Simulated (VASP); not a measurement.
Write the native input for VASP 6.6.1 that does the following.

| Quantity | Value |
| --- | --- |
| Task | relaxation of cell and atoms |
| Functional | PBE |
| Potentials or basis | VASP PAW PBE potentials, release 64 (Sb, Bi_d) |
| Cutoff | 600 eV |
| k mesh | 8 × 8 × 4 |
| Occupations | gaussian, width 0.1 eV |
| Spin | no spin polarisation |
| Dipole correction | no |
| Further INCAR settings | ALGO = Fast; EDIFF = 1e-07; IBRION = 2; EDIFFG = -0.01; NSW = 100; ISIF = 3 |

The structure of BiSb4 lies in POSCAR:

```
BiSb4
1.0
    4.4096757753      0.0000000000      0.0000000000
    0.0000000000      4.4096757753      0.0000000000
    0.0000000000      0.0000000000      8.2289526533
Sb Bi
4 1
Direct
    0.0000000000      0.5000000000      0.6959381727
    0.5000000000      0.0000000000      0.6959381727
    0.0000000000      0.5000000000      0.3040618273
    0.5000000000      0.0000000000      0.3040618273
    0.0000000000      0.0000000000      0.0000000000
```

The cell was generated, and may not be a known phase.

These files were run (other wordings do the same):

INCAR

```
  PREC = Accurate
  ENCUT = 600
  EDIFF = 1E-7
  ISMEAR = 0
  SIGMA = 0.1
  LREAL = False
  LASPH = True
  NELM = 80
  ALGO = Fast
  ISIF = 3
  LWAVE = False
  LCHARG = False
  GGA = PE
  IBRION = 2
  NSW = 100
  EDIFFG = -0.01
```

KPOINTS

```
regular mesh
0
Gamma
  8 8 4
```

Potentials or basis: VASP PAW PBE potentials, release 64 (Sb, Bi_d).

Run with:

```bash
$ cat potpaw_PBE.64/Sb/POTCAR potpaw_PBE.64/Bi_d/POTCAR > POTCAR
$ mpirun -np 1 vasp_std > vasp.out
```

Results of the run:

The relaxed volume is 32.32 Å³/atom. The relaxed cell is a = 4.424 Å, b = 4.424 Å, c = 8.255 Å, α = 90.00°, β = 90.00°, γ = 90.00° and the space group after relaxing (to 0.1 Å) is P4/mmm (No. 123). The energy gained by relaxing is 1.3 meV/atom and the ionic steps are 9. The pressure after relaxing is 0.0 GPa. The band gap on the k mesh is zero (an odd number of electrons rules out a gap without spin polarisation).

Caveat: spin-orbit coupling is left out, which moves the levels of the heavy elements; an odd number of electrons without spin polarisation forces a metal; a magnetic or distorted state may lie lower.

Run time: 22 min on 1 thread of Oxide Virtual Turin-like Processor, with other jobs on the host, peak memory 0.39 GiB.
